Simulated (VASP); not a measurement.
# Sb (R-3m) in VASP: further runs, part 2 of 2

VASP 6.6.1.

### Step 3. Electric field gradients, HSE06

The input, POSCAR:

```
Sb
1.0
    2.1542000000      1.2437279499      3.7580000000
   -2.1542000000      1.2437279499      3.7580000000
    0.0000000000     -2.4874558998      3.7580000000
Sb
2
Direct
    0.2346877960      0.2346877960      0.2346877960
    0.7653122040      0.7653122040      0.7653122040
```

The input, INCAR.step1:

```
ALGO = Normal
EDIFF = 1E-5
ENCUT = 400
GGA = PE
GGA_COMPAT = False
ISIF = 2
ISMEAR = -1
LASPH = True
LCHARG = False
LREAL = False
LWAVE = True
NBANDS = 12
NELM = 120
PREC = Accurate
SIGMA = 0.05
```

The input, INCAR.step2:

```
ALGO = Normal
EDIFF = 1E-8
ENCUT = 400
GGA = PE
GGA_COMPAT = False
HFSCREEN = 0.2079
ISIF = 2
ISMEAR = -1
ISTART = 1
LASPH = True
LCHARG = False
LEFG = True
LHFCALC = True
LREAL = False
LWAVE = False
NBANDS = 12
NELM = 120
PREC = Accurate
PRECFOCK = Normal
SIGMA = 0.05
```

The input, KPOINTS:

```
k-points
0
Gamma
  4 4 4
```

Potentials or basis: VASP PAW PBE potentials, release 64 (Sb).

On the command line:

```sh
$ cat potpaw_PBE.64/Sb/POTCAR > POTCAR
$ cp INCAR.step1 INCAR
$ mpirun -np 1 vasp_std > vasp.out
$ cp INCAR.step2 INCAR
$ mpirun -np 1 vasp_std > vasp.out
```

OUTCAR:

```text
EDIFF = 1E-8
   ENCUT = 400
   GGA = PE
   HFSCREEN = 0.2079
   ISIF = 2
   ISMEAR = -1
   ISTART = 1
   LASPH = True
   LHFCALC = True
   LREAL = False
   NELM = 120
   PREC = Accurate
   PRECFOCK = Normal

 ion  position               nearest neighbor table
   1  0.235  0.235  0.235-   2 2.92   2 2.92   2 2.92   2 3.34   2 3.34   2 3.34
   2  0.765  0.765  0.765-   1 2.92   1 2.92   1 2.92   1 3.34   1 3.34   1 3.34

  LATTYP: Found a trigonal (rhomboedric) cell.
 ALAT       =     4.5066618304
 COS(alpha) =     0.5430253624

  Lattice vectors:

 A1 = (   2.1542000000,   1.2437279499,   3.7580000000)
 A2 = (  -2.1542000000,   1.2437279499,   3.7580000000)
 A3 = (   0.0000000000,  -2.4874558998,   3.7580000000)

Analysis of symmetry for initial positions (statically):
=====================================================================
 Subroutine PRICEL returns:
 Original cell was already a primitive cell.

 Routine SETGRP: Setting up the symmetry group for a
 trigonal (rhombohedral) supercell.

 Subroutine GETGRP returns: Found 12 space group operations
 (whereof 12 operations were pure point group operations)
 out of a pool of 12 trial point group operations.

The static configuration has the point symmetry D_3d.

Analysis of symmetry for dynamics (positions and initial velocities):
=====================================================================
 Subroutine PRICEL returns:
 Original cell was already a primitive cell.

 Routine SETGRP: Setting up the symmetry group for a
 trigonal (rhombohedral) supercell.

 Subroutine GETGRP returns: Found 12 space group operations
 (whereof 12 operations were pure point group operations)
 out of a pool of 12 trial point group operations.

The dynamic configuration has the point symmetry D_3d.

 Subroutine INISYM returns: Found 12 space group operations
 (whereof 12 operations are pure point group operations),
 and found     1 'primitive' translations

----------------------------------------------------------------------------------------

                                     Primitive cell

  volume of cell :      60.4115

  direct lattice vectors                    reciprocal lattice vectors
     2.154200000  1.243727950  3.758000000     0.232104726  0.134005726  0.088699663
    -2.154200000  1.243727950  3.758000000    -0.232104726  0.134005726  0.088699663
     0.000000000 -2.487455900  3.758000000     0.000000000 -0.268011452  0.088699663

  length of vectors
     4.506661830  4.506661830  4.506661830     0.282307932  0.282307932  0.282307932

  position of ions in fractional coordinates (direct lattice)
     0.234687796  0.234687796  0.234687796
     0.765312204  0.765312204  0.765312204

  ion indices of the primitive-cell ions
   primitive index   ion index
                 1           1
                 2           2

----------------------------------------------------------------------------------------
[... 83 lines left out ...]
   GGA     = PE    functional components
   LHFCALC =     T    Hartree Fock is set to
   PRECFOCK=normal    Normal, Fast or Accurate (Low or Medium for compatibility)
   ENCUT4O =  -1.0   cutoff for four orbital integrals eV
   NKREDX  =     1    reduce k-point grid by
   NKREDY  =     1    reduce k-point grid by
   NKREDZ  =     1    reduce k-point grid by
   AEXX    =    0.2500 exact exchange contribution
   HFSCREEN=    0.2079 screening length (either q_TF or 0.3 A-1)
   HFSCREENC=   0.2079 screening length for correlation (either q_TF or 0.3 A-1)
   ENCUTFOCK=  -1.0 apply spherical cutoff to Coloumb kernel
   IVDW    =     0    specifies the selected vdW correction
   LEPSILON=     F    determine dielectric tensor
   LRPA    =     F    only Hartree local field effects (RPA)
 non-spin polarized calculation
  energy-cutoff  :      400.00
  volume of cell :       60.41
 maximum number of plane-waves:      1113
 NGX is ok and might be reduce to    30

 number of electron      10.0000001 magnetization

 Free energy of the ion-electron system (eV)
  ---------------------------------------------------
  ext. energy  EPLUGINS =         0.00000000
  ---------------------------------------------------
  free energy    TOTEN  =       -10.18839819 eV

  energy without entropy =      -10.18682757  energy(sigma->0) =      -10.18761288

 E-fermi :   6.9721     XC(G=0):  -7.9624

 val. band max:        6.8763320048   @ k =   0.5000   0.5000   0.5000
 cond. band min:       7.1246289456   @ k =   0.5000  -0.0000   0.0000
 fundamental gap:      0.2482969408
 Fermi energy:         6.9720744117

 k-point     1 :       0.0000    0.0000    0.0000
  band No.  band energies     occupation
      1      -7.0115      2.00000
      2       1.9402      2.00000
      3       4.6460      2.00000
      4       5.0252      2.00000
      5       5.0252      2.00000
      6       9.6778      0.00000
      7      10.3050      0.00000
      8      10.3050      0.00000
      9      12.6623      0.00000
     10      12.6623      0.00000
     11      12.7664      0.00000
     12      14.3438      0.00000
[... 166 lines left out ...]
 k-point    13 :       0.5000    0.5000    0.5000
  band No.  band energies     occupation
      1      -5.2387      2.00000
      2      -3.0021      2.00000
      3       5.5928      2.00000
      4       5.5928      2.00000
      5       6.8763      1.74313
      6       7.3452      0.00115
      7       7.3452      0.00115
      8       8.3177      0.00000
      9      14.8731      0.00000
     10      16.4488      0.00000
     11      16.4488      0.00000
     12      16.9713      0.00000

------------------------ aborting loop because EDIFF is reached ----------------------------------------

  FORCE on cell =-STRESS in cart. coord.  units (eV):
  Direction    XX          YY          ZZ          XY          YZ          ZX
  --------------------------------------------------------------------------------------
  -------------------------------------------------------------------------------------
  Total       -0.1265268     -0.1265268     -0.3987609      0.0000000     -0.0000000      0.0000000
  in kB       -3.3556271     -3.3556271    -10.5755692      0.0000000     -0.0000000      0.0000000
  external PRESSURE =      -5.7622744 kB  Pullay stress =       0.0000000 kB

 VOLUME and BASIS-vectors are now :
 -----------------------------------------------------------------------------
  energy-cutoff  :      400.00
  volume of cell :       60.41
      direct lattice vectors                 reciprocal lattice vectors
     2.154200000  1.243727950  3.758000000     0.232104726  0.134005726  0.088699663
    -2.154200000  1.243727950  3.758000000    -0.232104726  0.134005726  0.088699663
     0.000000000 -2.487455900  3.758000000     0.000000000 -0.268011452  0.088699663

 POSITION                                       TOTAL-FORCE (eV/Angst)
 -----------------------------------------------------------------------------------
      0.00000      0.00000      2.64587         0.000000      0.000000     -0.540869
      0.00000      0.00000      8.62813         0.000000     -0.000000      0.540869
 -----------------------------------------------------------------------------------
    total drift:                               -0.000000      0.000000     -0.000000

  FREE ENERGIE OF THE ION-ELECTRON SYSTEM (eV)
  ---------------------------------------------------
  free  energy   TOTEN  =       -10.1883981916 eV

  energy  without entropy=      -10.1868275658  energy(sigma->0) =      -10.18761288

 Electric field gradients (V/A^2)
---------------------------------------------------------------------
 ion       V_xx      V_yy      V_zz      V_xy      V_xz      V_yz
---------------------------------------------------------------------
   1      36.181    36.181   -72.362    -0.000     0.000     0.000
   2      36.181    36.181   -72.362     0.000    -0.000     0.000
---------------------------------------------------------------------

 Electric field gradients after diagonalization (V/A^2)
 (convention: |V_zz| > |V_xx| > |V_yy|)
----------------------------------------------------------------------
 ion       V_xx      V_yy      V_zz     asymmetry (V_yy - V_xx)/ V_zz
----------------------------------------------------------------------
   1      36.181    36.181   -72.362       0.000
   2      36.181    36.181   -72.362       0.000
----------------------------------------------------------------------

           NMR quadrupolar parameters

 Cq : quadrupolar parameter    Cq=e*Q*V_zz/h
 eta: asymmetry parameters     (V_yy - V_xx)/ V_zz
 Q  : nuclear electric quadrupole moment in mb (millibarn)
----------------------------------------------------------------------
 ion       Cq(MHz)       eta       Q (mb)
----------------------------------------------------------------------
   1      -0.175       0.000       1.000
   2      -0.175       0.000       1.000
----------------------------------------------------------------------
```

Wall time 10 min (1 thread of Intel Xeon 8481C, shared host); peak memory 0.28 GiB.

Results:

- Free energy: -10.1884 eV
- Pressure: -0.6 GPa
- Largest force: 0.541 eV/Å
- Largest electric field gradient by atom: Sb -72.4 V/Å²

Forces in eV/Å, atoms in the order of the input:
```
Sb   0.000  0.000 -0.541
Sb   0.000  0.000  0.541
```

Electric field gradients, principal values (V/Å²):
| atom | least | middle | greatest (by size) |
| --- | --- | --- | --- |
| 1 Sb | 36.181 | 36.181 | -72.362 |
| 2 Sb | 36.181 | 36.181 | -72.362 |

Caveat: the k points lie up to 0.44 Å⁻¹ apart; without QUAD_EFG the Cq values of the log hold for a quadrupole moment of 1 mb, not for the nuclei; the PAW data sets were made with another functional, which shifts forces and pressure a little; spin-orbit coupling is left out, which moves the levels of the heavy elements.

### Step 4. Electric field gradients, PBEsol

The input, INCAR:

```
SYSTEM = Sb
  ALGO = Normal
  EDIFF = 1E-8
  ENCUT = 400
  GGA = PS
  GGA_COMPAT = .False.
  ISIF = 2
  ISMEAR = -1
  LASPH = .True.
  LCHARG = .False.
  LEFG = .True.
  LREAL = .False.
  LWAVE = .False.
  NBANDS = 12
  NELM = 120
  PREC = Accurate
  SIGMA = 0.05
```

The input, KPOINTS:

```
k-points
0
Gamma
  9 9 9
  0 0 0
```

POSCAR is that of step 3.

Potentials or basis: VASP PAW PBE potentials, release 64 (Sb).

On the command line:

```sh
$ cat potpaw_PBE.64/Sb/POTCAR > POTCAR
$ mpirun -np 1 vasp_std > vasp.out
```

OUTCAR:

```text
SYSTEM = Sb
   EDIFF = 1E-8
   ENCUT = 400
   GGA = PS
   ISIF = 2
   ISMEAR = -1
   LASPH = .True.
   LREAL = .False.
   NELM = 120
   PREC = Accurate

 ion  position               nearest neighbor table
   1  0.235  0.235  0.235-   2 2.92   2 2.92   2 2.92   2 3.34   2 3.34   2 3.34
   2  0.765  0.765  0.765-   1 2.92   1 2.92   1 2.92   1 3.34   1 3.34   1 3.34

  LATTYP: Found a trigonal (rhomboedric) cell.
 ALAT       =     4.5066618304
 COS(alpha) =     0.5430253624

  Lattice vectors:

 A1 = (   2.1542000000,   1.2437279499,   3.7580000000)
 A2 = (  -2.1542000000,   1.2437279499,   3.7580000000)
 A3 = (   0.0000000000,  -2.4874558998,   3.7580000000)

Analysis of symmetry for initial positions (statically):
=====================================================================
 Subroutine PRICEL returns:
 Original cell was already a primitive cell.

 Routine SETGRP: Setting up the symmetry group for a
[... 549 lines left out ...]
  energy-cutoff  :      400.00
  volume of cell :       60.41
      direct lattice vectors                 reciprocal lattice vectors
     2.154200000  1.243727950  3.758000000     0.232104726  0.134005726  0.088699663
    -2.154200000  1.243727950  3.758000000    -0.232104726  0.134005726  0.088699663
     0.000000000 -2.487455900  3.758000000     0.000000000 -0.268011452  0.088699663

 POSITION                                       TOTAL-FORCE (eV/Angst)
 -----------------------------------------------------------------------------------
      0.00000      0.00000      2.64587         0.000000     -0.000000      0.043767
      0.00000      0.00000      8.62813         0.000000      0.000000     -0.043767
 -----------------------------------------------------------------------------------
    total drift:                                0.000000     -0.000000      0.000000

  FREE ENERGIE OF THE ION-ELECTRON SYSTEM (eV)
  ---------------------------------------------------
  free  energy   TOTEN  =        -9.1199506821 eV

  energy  without entropy=       -9.1179381021  energy(sigma->0) =       -9.11894439

 Electric field gradients (V/A^2)
---------------------------------------------------------------------
 ion       V_xx      V_yy      V_zz      V_xy      V_xz      V_yz
---------------------------------------------------------------------
   1      18.768    18.768   -37.536     0.000    -0.000    -0.000
   2      18.768    18.768   -37.536    -0.000     0.000    -0.000
---------------------------------------------------------------------

 Electric field gradients after diagonalization (V/A^2)
 (convention: |V_zz| > |V_xx| > |V_yy|)
----------------------------------------------------------------------
 ion       V_xx      V_yy      V_zz     asymmetry (V_yy - V_xx)/ V_zz
----------------------------------------------------------------------
   1      18.768    18.768   -37.536       0.000
   2      18.768    18.768   -37.536       0.000
----------------------------------------------------------------------

           NMR quadrupolar parameters

 Cq : quadrupolar parameter    Cq=e*Q*V_zz/h
 eta: asymmetry parameters     (V_yy - V_xx)/ V_zz
 Q  : nuclear electric quadrupole moment in mb (millibarn)
----------------------------------------------------------------------
 ion       Cq(MHz)       eta       Q (mb)
----------------------------------------------------------------------
   1      -0.091       0.000       1.000
   2      -0.091       0.000       1.000
----------------------------------------------------------------------
```

Wall time 49 s (1 thread of Intel Xeon 8481C, shared host); peak memory 0.18 GiB.

What came out:

```
Free energy                             : -9.1200 eV
Pressure                                : -0.1 GPa
Largest force                           : 0.044 eV/Å
Largest electric field gradient by atom : Sb -37.5 V/Å²
```

Forces in eV/Å, atoms in the order of the input:
```
Sb   0.000  0.000  0.044
Sb   0.000  0.000 -0.044
```

Stress tensor (GPa, compression positive):
```
 0.09  0.00  0.00
 0.00  0.09  0.00
 0.00  0.00 -0.59
```

Electric field gradients, principal values (V/Å²):
```csv
atom,least,middle,greatest (by size)
1 Sb,18.768,18.768,-37.536
2 Sb,18.768,18.768,-37.536
```

Caveat: without QUAD_EFG the Cq values of the log hold for a quadrupole moment of 1 mb, not for the nuclei; the PAW data sets were made with another functional, which shifts forces and pressure a little; spin-orbit coupling is left out, which moves the levels of the heavy elements.

### Step 5. Electric field gradients, PBEsol

The input, INCAR:

```
SYSTEM = Sb
PREC = Accurate
ENCUT = 400
EDIFF = 1E-8
ISMEAR = -1
SIGMA = 0.05
LREAL = .FALSE.
LASPH = .TRUE.
NELM = 120
ALGO = Normal
ISIF = 2
LWAVE = .FALSE.
LCHARG = .FALSE.
GGA = PS
LEFG = .TRUE.
NBANDS = 12
GGA_COMPAT = .FALSE.
```

The input, KPOINTS:

```
Automatic mesh
0
G
  9 9 9
  0 0 0
```

The input, POSCAR:

```
Sb
1.0
    2.1542000000      1.2437279499      3.7580000000
   -2.1542000000      1.2437279499      3.7580000000
    0.0000000000     -2.4874558998      3.7580000000
Sb
2
Direct
    0.2334900000      0.2334900000      0.2334900000
    0.7665100000      0.7665100000      0.7665100000
```

Potentials or basis: VASP PAW PBE potentials, release 64 (Sb).

On the command line:

```sh
$ cat potpaw_PBE.64/Sb/POTCAR > POTCAR
$ mpirun -np 1 vasp_std > vasp.out
```

OUTCAR:

```text
SYSTEM = Sb
   PREC = Accurate
   ENCUT = 400
   EDIFF = 1E-8
   ISMEAR = -1
   LREAL = .FALSE.
   LASPH = .TRUE.
   NELM = 120
   ISIF = 2
   GGA = PS

 ion  position               nearest neighbor table
   1  0.233  0.233  0.233-   2 2.91   2 2.91   2 2.91   2 3.35   2 3.35   2 3.35
   2  0.767  0.767  0.767-   1 2.91   1 2.91   1 2.91   1 3.35   1 3.35   1 3.35

  LATTYP: Found a trigonal (rhomboedric) cell.
 ALAT       =     4.5066618304
 COS(alpha) =     0.5430253624

  Lattice vectors:

 A1 = (   2.1542000000,   1.2437279499,   3.7580000000)
[... 574 lines left out ...]
  free  energy   TOTEN  =        -9.1170081108 eV

  energy  without entropy=       -9.1153319446  energy(sigma->0) =       -9.11617003

 Electric field gradients (V/A^2)
---------------------------------------------------------------------
 ion       V_xx      V_yy      V_zz      V_xy      V_xz      V_yz
---------------------------------------------------------------------
   1      21.549    21.549   -43.098    -0.000     0.000    -0.000
   2      21.549    21.549   -43.098    -0.000    -0.000    -0.000
---------------------------------------------------------------------

 Electric field gradients after diagonalization (V/A^2)
 (convention: |V_zz| > |V_xx| > |V_yy|)
----------------------------------------------------------------------
 ion       V_xx      V_yy      V_zz     asymmetry (V_yy - V_xx)/ V_zz
----------------------------------------------------------------------
   1      21.549    21.549   -43.098       0.000
   2      21.549    21.549   -43.098       0.000
----------------------------------------------------------------------

           NMR quadrupolar parameters

 Cq : quadrupolar parameter    Cq=e*Q*V_zz/h
 eta: asymmetry parameters     (V_yy - V_xx)/ V_zz
 Q  : nuclear electric quadrupole moment in mb (millibarn)
----------------------------------------------------------------------
 ion       Cq(MHz)       eta       Q (mb)
----------------------------------------------------------------------
   1      -0.104       0.000       1.000
   2      -0.104       0.000       1.000
----------------------------------------------------------------------
```

It took 81 s on 1 thread of Intel Xeon 8481C, shared host; peak memory 0.18 GiB.

Results:

| Item | Value |
| --- | --- |
| Free energy | -9.1170 eV |
| Pressure | 0.2 GPa |
| Largest force | 0.177 eV/Å |
| Largest electric field gradient by atom | Sb -43.1 V/Å² |

Forces on the atoms (eV/Å):
```
Sb   0.000  0.000  0.177
Sb   0.000  0.000 -0.177
```

Stress tensor (GPa, compression positive):
```
 0.43  0.00  0.00
 0.00  0.43  0.00
 0.00  0.00 -0.13
```

Electric field gradients, principal values (V/Å²):
| atom | least | middle | greatest (by size) |
| --- | --- | --- | --- |
| 1 Sb | 21.549 | 21.549 | -43.098 |
| 2 Sb | 21.549 | 21.549 | -43.098 |

Caveat: without QUAD_EFG the Cq values of the log hold for a quadrupole moment of 1 mb, not for the nuclei; the PAW data sets were made with another functional, which shifts forces and pressure a little; spin-orbit coupling is left out, which moves the levels of the heavy elements.

### Step 6. Summary

| level | potentials or basis | cell | k mesh | grid for exact exchange (PRECFOCK) | share of exact exchange | screening parameter | pressure (GPa) | largest force (eV/Å) |
| --- | --- | --- | --- | --- | --- | --- | --- | --- |
| LDA | VASP PAW LDA potentials, release 64 (Sb) | as given, atomic positions A | 9 × 9 × 9 | - | - | - | -0.9 | 0.10 |
| HSE06 | VASP PAW PBE potentials, release 64 (Sb) | as given, atomic positions B | 4 × 4 × 4 | Normal | 0.25 | 0.2079 1/Å | -0.6 | 0.54 |
| PBEsol | VASP PAW PBE potentials, release 64 (Sb) | as given, atomic positions B | 9 × 9 × 9 | - | - | - | -0.1 | 0.04 |
| PBEsol | VASP PAW PBE potentials, release 64 (Sb) | as given, atomic positions A | 9 × 9 × 9 | - | - | - | 0.2 | 0.18 |

Alike in all rows: task electric field gradients; no spin polarisation; cutoff (eV) 400; smearing fermi-dirac 0.05 eV.

Caveats: some runs use coarse meshes; spin-orbit coupling is left out, which moves the levels of the heavy elements; the PAW data sets were made with another functional, which shifts forces and pressure a little (at least some runs).

Total energies depend on the potentials used, so only differences within one code and one set of settings carry meaning.
